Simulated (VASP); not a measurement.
# B16N15 (a cell with a defect) in VASP: a series of runs, part 2 of 2

VASP 6.6.1. The steps go on from the part before.

**4. Single point, LDA, collinear spin**

The input, INCAR:

```
  ALGO = Normal
  EDIFF = 1E-6
  ENCUT = 520
  GGA = CA
  GGA_COMPAT = False
  ISIF = 2
  ISMEAR = -1
  ISPIN = 2
  LASPH = True
  LCHARG = False
  LORBIT = 11
  LREAL = Auto
  LWAVE = False
  MAGMOM = 0 0 0 0 0 0.07 0 0 0.07 0.07 0 0 0 0 0.07 0 0.01 0.01 0.01 0 0 0.01 0 0.01 0.01 0.01 0.01 0 0.01 0 0.01
  NBANDS = 86
  NELM = 200
  NUPDOWN = 1.0
  PREC = Accurate
  SIGMA = 0.01
```

The input, KPOINTS:

```
Automatic mesh
0
Gamma
  1 1 1
  0.25 0.25 0.25
```

The input, POSCAR:

```
B16N15
1.0
   -3.6241103800      3.6241103800     -3.6241103800
    3.6241103800      3.6241103800      3.6241103800
    3.6241103800     -3.6241103800     -3.6241103800
B N
16 15
Direct
    0.0032197600      0.0034975400      0.0033661200
   -0.0029114000      0.2514842400      0.7492399400
    0.0031499700      0.4996409400      0.4995084300
   -0.0028208800      0.7477103000      0.2454726300
    0.2512182700      0.0017543400      0.7535543100
    0.2411524900      0.2342975800      0.4995312900
    0.2512078900      0.4978838200      0.2497801100
    0.2529607200      0.7537512000      0.0033689000
    0.4837405400     -0.0083427300      0.4995113100
    0.5165554500      0.2670723700      0.2568084300
    0.4993571100      0.4996368800     -0.0043398400
    0.5009446200      0.7476251700      0.7492532100
    0.7473632400      0.0017530200      0.2497786300
    0.7490955900      0.2498965200     -0.0043501900
    0.7592374000      0.5097788200      0.7422015300
    0.7491140200      0.7536787600      0.4995173200
   -0.0038126700     -0.0030889300      0.2482711500
    0.0001464700      0.2506860700     -0.0004975100
    0.0041395200      0.5034403100      0.7497015200
    0.0001777000      0.7507010500      0.4995149900
    0.2561393000      0.0066736400      0.0112006500
    0.2474207900      0.2481529900      0.7507575800
    0.2558715600      0.4947222400      0.4995178600
    0.2463617000      0.7467004500      0.2482638900
    0.4976049300     -0.0020486000      0.7507575400
    0.5027091000      0.5044670200      0.2493245900
    0.5001521900      0.7506890500     -0.0004875700
    0.7441882200      0.0063993300      0.4995119900
    0.7539435100      0.2532443800      0.2493153300
    0.7444482000      0.4949873800     -0.0121713500
    0.7529014100      0.7546717400      0.7497059800
```

Potentials or basis: VASP PAW LDA potentials, release 64 (B, N).

Launch:

```console
> cat potpaw_LDA.64/B/POTCAR potpaw_LDA.64/N/POTCAR > POTCAR
> mpirun -np 1 vasp_std > vasp.out
```

OUTCAR:

```text
EDIFF = 1E-6
   ENCUT = 520
   GGA = CA
   ISIF = 2
   ISMEAR = -1
   ISPIN = 2
   LASPH = True
   LORBIT = 11
   LREAL = Auto
   NELM = 200
   NUPDOWN = 1.0
   PREC = Accurate

 ion  position               nearest neighbor table
   1  0.003  0.003  0.003-  21 1.57  18 1.57  17 1.57  31 1.58
   2  0.997  0.251  0.749-  28 1.57  18 1.57  19 1.57  22 1.58
   3  0.003  0.500  0.500-  19 1.56  29 1.56  20 1.58  23 1.60
   4  0.997  0.748  0.245-  24 1.56  17 1.56  20 1.58  30 1.60
   5  0.251  0.002  0.754-  25 1.56  22 1.56  20 1.58  21 1.60
   6  0.241  0.234  0.500-  22 1.54  17 1.54  23 1.61
   7  0.251  0.498  0.250-  23 1.57  18 1.57  26 1.57  24 1.58
   8  0.253  0.754  0.003-  21 1.57  27 1.57  24 1.57  19 1.58
   9  0.484  0.992  0.500-  25 1.54  24 1.54  28 1.61
  10  0.517  0.267  0.257-  29 1.54  26 1.54  21 1.61
  11  0.499  0.500  0.996-  30 1.57  22 1.57  27 1.57  26 1.58
  12  0.501  0.748  0.749-  23 1.57  27 1.57  31 1.57  25 1.58
  13  0.747  0.002  0.250-  28 1.57  29 1.57  27 1.57  17 1.58
  14  0.749  0.250  0.996-  30 1.57  18 1.57  25 1.57  29 1.58
  15  0.759  0.510  0.742-  31 1.54  19 1.54  30 1.61
  16  0.749  0.754  0.500-  31 1.56  26 1.56  20 1.58  28 1.60
  17  0.996  0.997  0.248-   6 1.54   4 1.56   1 1.57  13 1.58
  18  0.000  0.251  1.000-   1 1.57  14 1.57   2 1.57   7 1.57
  19  0.004  0.503  0.750-  15 1.54   3 1.56   2 1.57   8 1.58
  20  0.000  0.751  0.500-   5 1.58   4 1.58   3 1.58  16 1.58
  21  0.256  0.007  0.011-   1 1.57   8 1.57   5 1.60  10 1.61
[... 8 lines left out ...]
  30  0.744  0.495  0.988-  14 1.57  11 1.57   4 1.60  15 1.61
  31  0.753  0.755  0.750-  15 1.54  16 1.56  12 1.57   1 1.58

  LATTYP: Found a body centered cubic cell.
 ALAT       =     7.2482207600

  Lattice vectors:

 A1 = (  -3.6241103800,   3.6241103800,  -3.6241103800)
 A2 = (   3.6241103800,   3.6241103800,   3.6241103800)
 A3 = (   3.6241103800,  -3.6241103800,  -3.6241103800)

Analysis of symmetry for initial positions (statically):
[... 236 lines left out ...]
      5      -8.5314      1.00000
      6      -8.5005      1.00000
[... 65 lines left out ...]
     72      14.7672      0.00000
     73      14.8628      0.00000
 Fermi energy:         6.8285441721

 spin component 2

 k-point     1 :       0.2500    0.2500    0.2500
  band No.  band energies     occupation
      1     -11.5927      1.00000
      2     -11.5925      1.00000
      3     -11.5597      1.00000
      4     -11.0121      1.00000
      5      -8.5048      1.00000
      6      -8.4734      1.00000
[... 65 lines left out ...]
     72      14.8566      0.00000
     73      14.9329      0.00000
 [bands above 73 left out]

------------------------ aborting loop because EDIFF is reached ----------------------------------------

  FORCE on cell =-STRESS in cart. coord.  units (eV):
  Direction    XX          YY          ZZ          XY          YZ          ZX
  --------------------------------------------------------------------------------------
  -------------------------------------------------------------------------------------
  Total      -21.3588417     -7.8087690    -21.3588605     -0.0008105      0.0007552     -0.0069739
  in kB     -179.7314339    -65.7096142   -179.7315922     -0.0068205      0.0063548     -0.0586844
  external PRESSURE =    -141.7242134 kB  Pullay stress =       0.0000000 kB

 VOLUME and BASIS-vectors are now :
 -----------------------------------------------------------------------------
  energy-cutoff  :      520.00
  volume of cell :      190.40
      direct lattice vectors                 reciprocal lattice vectors
    -3.624110380  3.624110380 -3.624110380     0.000000000  0.137964893 -0.137964893
     3.624110380  3.624110380  3.624110380     0.137964893  0.137964893  0.000000000
     3.624110380 -3.624110380 -3.624110380     0.137964893  0.000000000 -0.137964893

 POSITION                                       TOTAL-FORCE (eV/Angst)
 -----------------------------------------------------------------------------------
      0.01321      0.01215     -0.01119        -0.004009     -0.010814      0.005884
      0.01318      1.80964     -5.41748        -0.003153      0.011110     -0.007709
      3.60961      0.01190     -0.01094        -0.007880     -0.000869     -0.009135
     -0.01448      5.43405     -1.79372        -0.009097     -0.000328      0.009217
      1.82688     -1.81416     -3.63505         0.008881     -0.000748     -0.009679
      1.78551     -0.08727     -1.83520         0.156580     -0.142280      0.160015
[... 23 lines left out ...]
      2.67593      0.91185     -4.48407         0.016119     -0.004254     -0.016095
      2.72343      2.74659     -2.71060        -0.022502     -0.001554      0.000401
 -----------------------------------------------------------------------------------
    total drift:                                0.002144     -0.004951     -0.004836

  FREE ENERGIE OF THE ION-ELECTRON SYSTEM (eV)
  ---------------------------------------------------
  free  energy   TOTEN  =      -292.3657316286 eV

  energy  without entropy=     -292.3657316286  energy(sigma->0) =     -292.36573163

 total charge

# of ion       s       p       d       tot
------------------------------------------
    1        0.666   1.365   0.000   2.032
    2        0.666   1.365   0.000   2.032
    3        0.665   1.349   0.000   2.014
    4        0.665   1.349   0.000   2.014
    5        0.665   1.349   0.000   2.014
    6        0.656   1.262   0.000   1.918
[... 23 lines left out ...]
   30        1.194   2.704   0.000   3.899
   31        1.198   2.740   0.000   3.937
--------------------------------------------------
tot         28.559  62.286   0.000  90.846

 magnetization (x)

# of ion       s       p       d       tot
------------------------------------------
    1        0.001   0.005   0.000   0.006
    2        0.001   0.005   0.000   0.006
    3        0.002   0.003   0.000   0.005
    4        0.002   0.003   0.000   0.005
    5        0.002   0.003   0.000   0.005
    6        0.019   0.093   0.000   0.112
[... 23 lines left out ...]
   30        0.000  -0.000   0.000  -0.000
   31        0.001   0.009   0.000   0.010
--------------------------------------------------
tot          0.099   0.512   0.000   0.611
```

OSZICAR:

```text
N       E                     dE             d eps       ncg     rms          rms(c)
DAV:   1     0.464127509644E+03    0.46413E+03   -0.64926E+04   344   0.139E+03
DAV:   2    -0.274577569371E+03   -0.73871E+03   -0.71049E+03   420   0.305E+02
DAV:   3    -0.308873798238E+03   -0.34296E+02   -0.34033E+02   440   0.644E+01
DAV:   4    -0.309251621213E+03   -0.37782E+00   -0.37683E+00   424   0.683E+00
DAV:   5    -0.309256708762E+03   -0.50875E-02   -0.50844E-02   424   0.732E-01    0.252E+01
DAV:   6    -0.294283456534E+03    0.14973E+02   -0.46103E+01   362   0.203E+01    0.115E+01
DAV:   7    -0.292853391490E+03    0.14301E+01   -0.18960E+00   416   0.463E+00    0.704E+00
DAV:   8    -0.292367189876E+03    0.48620E+00   -0.81575E-01   388   0.286E+00    0.894E-01
DAV:   9    -0.292366204894E+03    0.98498E-03   -0.31344E-02   432   0.608E-01    0.416E-01
DAV:  10    -0.292365868386E+03    0.33651E-03   -0.46026E-03   400   0.211E-01    0.227E-01
DAV:  11    -0.292365714451E+03    0.15393E-03   -0.43497E-04   416   0.849E-02    0.652E-02
DAV:  12    -0.292365729977E+03   -0.15526E-04   -0.86783E-05   408   0.303E-02    0.247E-02
DAV:  13    -0.292365731536E+03   -0.15588E-05   -0.51098E-06   424   0.842E-03    0.146E-02
DAV:  14    -0.292365731629E+03   -0.92939E-07   -0.13758E-06   264   0.436E-03
   1 F= -.29236573E+03 E0= -.29236573E+03  d E =-.330020E-12  mag=     1.0000
```

stdout:

```text
POSCAR found type information on POSCAR B N
 POSCAR found :  2 types and      31 ions
 scaLAPACK will be used
 LDA part: xc-table for (Slater(with rela. corr.)+CA(PZ))
 , standard interpolation
 POSCAR, INCAR and KPOINTS ok, starting setup
 FFT: planning ... GRIDC
 FFT: planning ... GRID_SOFT
 FFT: planning ... GRID
 WAVECAR not read
 entering main loop
```

Wall time 1.7 min (1 thread of Intel Xeon 8481C, shared host); peak memory 0.28 GiB.

What came out:

| Quantity | Value |
| --- | --- |
| Free energy | -292.3657 eV |
| Pressure | -14.2 GPa |
| Largest force | 0.265 eV/Å |
| Net moment | 1.00 μB per cell |
| Site moments | B +0.01, +0.11 (each value once); N +0.01, +0.00, -0.00 (each value once) μB |
| Valence electrons inside the program's atomic spheres | B 2.03, 2.01, 1.92 (each value once); N 3.94, 3.93, 3.90 (each value once) |

Forces on the atoms (eV/Å):
```
B   -0.004 -0.011  0.006
B   -0.003  0.011 -0.008
B   -0.008 -0.001 -0.009
B   -0.009  0.000  0.009
B    0.009 -0.001 -0.010
B    0.157 -0.142  0.160
B    0.002  0.013  0.006
B   -0.006 -0.011  0.005
B   -0.158 -0.141 -0.158
B   -0.155  0.139  0.158
B    0.006 -0.010 -0.005
B    0.006  0.013  0.003
B   -0.007  0.011 -0.004
B    0.005 -0.011 -0.007
B    0.157  0.139 -0.158
B    0.009 -0.001  0.009
N    0.002  0.001 -0.024
N    0.001  0.001 -0.001
N    0.000 -0.003  0.023
N    0.001 -0.002  0.002
N   -0.017 -0.004  0.017
N   -0.024  0.001  0.000
N    0.014  0.005  0.015
N    0.024  0.003 -0.002
N   -0.002  0.003  0.024
N    0.000  0.000 -0.021
N    0.000  0.001 -0.001
N   -0.015  0.005 -0.014
N    0.021 -0.001 -0.001
N    0.016 -0.004 -0.016
N   -0.023 -0.002  0.000
```

Caveat: the k points lie up to 1.23 Å⁻¹ apart, too coarse for converged energies, forces and pressures; the total moment is fixed, so each spin has its own Fermi level and the state may be an excited one.

**5. Single point, PBE, collinear spin**

The input, INCAR:

```
ALGO = Normal
EDIFF = 1E-6
ENCUT = 520
GGA = PE
GGA_COMPAT = F
ISIF = 2
ISMEAR = -1
ISPIN = 2
LASPH = T
LCHARG = F
LORBIT = 11
LREAL = Auto
LWAVE = F
MAGMOM = 0.02 0 0 0 0 0.01 0 0.01 0.03 0.01 0 0 0.17 0 0 0 0.05 0 0 0 0 0 0 0.01 0 0 0.01 0.01 0.01 0.01 0.01
NBANDS = 86
NELM = 200
NUPDOWN = 1.0
PREC = Accurate
SIGMA = 0.01
```

KPOINTS is that of step 4.

The input, POSCAR:

```
B16N15
1.0
   -3.6241103800      3.6241103800     -3.6241103800
    3.6241103800      3.6241103800      3.6241103800
    3.6241103800     -3.6241103800     -3.6241103800
B N
16 15
Direct
    0.0032196867      0.0034975480      0.0033660675
   -0.0029114731      0.2514842001      0.7492398728
    0.0031500144      0.4996409629      0.4995085166
   -0.0028208302      0.7477103940      0.2454726558
    0.2512183418      0.0017543616      0.7535543109
    0.2411524232      0.2342976375      0.4995312808
    0.2512078564      0.4978837041      0.2497800577
    0.2529607004      0.7537511868      0.0033688268
    0.4837405090     -0.0083427371      0.4995112759
    0.5165554588      0.2670724394      0.2568084033
    0.4993571691      0.4996369619     -0.0043398237
    0.5009445932      0.7476251317      0.7492532554
    0.7473632743      0.0017531199      0.2497786781
    0.7490955615      0.2498965001     -0.0043501710
    0.7592374987      0.5097788992      0.7422015938
    0.7491140488      0.7536787552      0.4995173464
   -0.0038126598     -0.0030888960      0.2482711357
    0.0001465187      0.2506860732     -0.0004975014
    0.0041394986      0.5034402401      0.7497015033
    0.0001776988      0.7507010589      0.4995150010
    0.2561392736      0.0066736378      0.0112005419
    0.2474208581      0.2481530378      0.7507576246
    0.2558716217      0.4947222386      0.4995178982
    0.2463617016      0.7467004909      0.2482639615
    0.4976050150     -0.0020485027      0.7507576246
    0.5027091642      0.5044671128      0.2493246356
    0.5001522608      0.7506890560     -0.0004875679
    0.7441882882      0.0063993636      0.4995119657
    0.7539435099      0.2532443562      0.2493152540
    0.7444482141      0.4949874071     -0.0121714008
    0.7529013231      0.7546716886      0.7497059182
```

Potentials or basis: VASP PAW PBE potentials, release 64 (B, N).

Launch:

```console
> cat potpaw_PBE.64/B/POTCAR potpaw_PBE.64/N/POTCAR > POTCAR
> mpirun -np 1 vasp_std > vasp.out
```

Wall time 3.7 min (1 thread of Intel Xeon 8481C, shared host); peak memory 0.39 GiB.

The run converged. Its results:

```yaml
Free_energy: -262.5878 eV
Pressure: -1.6 GPa
Largest_force: 0.026 eV/Å
Net_moment: 1.00 μB per cell
Site_moments: B +0.01, +0.00, +0.12 (each value once); N +0.01, +0.00, -0.00 (each value once) μB
Valence_electrons_inside_the_program's_atomic_spheres: B 2.02, 2.01, 1.91 (each value once); N 3.98, 3.97, 3.94 (each value once)
```

Forces in eV/Å, atoms in the order of the input:
```
B   -0.001 -0.001  0.001
B    0.000  0.002 -0.003
B   -0.001  0.005 -0.002
B   -0.002 -0.006  0.002
B    0.002 -0.007 -0.003
B   -0.007  0.020 -0.004
B   -0.001  0.004  0.001
B    0.000 -0.001  0.002
B    0.006  0.021  0.005
B    0.009 -0.024 -0.005
B    0.001 -0.001 -0.002
B    0.001  0.003  0.000
B   -0.002  0.002 -0.001
B    0.001 -0.002 -0.002
B   -0.007 -0.024  0.006
B    0.002  0.005  0.002
N   -0.001 -0.003  0.004
N    0.001  0.001 -0.001
N   -0.003  0.001 -0.005
N    0.001 -0.002  0.002
N    0.001  0.007 -0.001
N    0.004 -0.003 -0.003
N   -0.004 -0.007 -0.003
N   -0.004 -0.001  0.001
N    0.001 -0.001 -0.004
N    0.003  0.004  0.007
N    0.000  0.001 -0.001
N    0.003 -0.007  0.004
N   -0.006  0.003 -0.004
N   -0.002  0.007  0.002
N    0.005  0.003  0.004
```

Stress tensor (GPa, compression positive):
```
-5.34  0.00 -0.01
 0.00  6.02  0.00
-0.01  0.00 -5.34
```

Caveat: the k points lie up to 1.23 Å⁻¹ apart, too coarse for converged energies, forces and pressures; the total moment is fixed, so each spin has its own Fermi level and the state may be an excited one.

**6. Summary**

```csv
level,potentials or basis,cell,pressure (GPa),moment (μB),largest force (eV/Å)
PBE,"VASP PAW PBE potentials, release 64 (B, N)","as given, atomic positions A",-1.6,1.00,0.03
PBE,"VASP PAW PBE potentials, release 64 (B, N)","as given, atomic positions B",-1.6,1.00,0.03
LDA,"VASP PAW LDA potentials, release 64 (B, N)","as given, atomic positions A",-14.2,1.00,0.27
```

Alike in all rows: task single point; spin collinear; fixed moment (μB) 1.0; k mesh 1 × 1 × 1, shifted; cutoff (eV) 520; smearing fermi-dirac 0.01 eV.

Caveats: all runs use coarse meshes; the total moment is fixed, so each spin has its own Fermi level and the state may be an excited one.

Absolute energies hang on the potentials; compare differences alone.
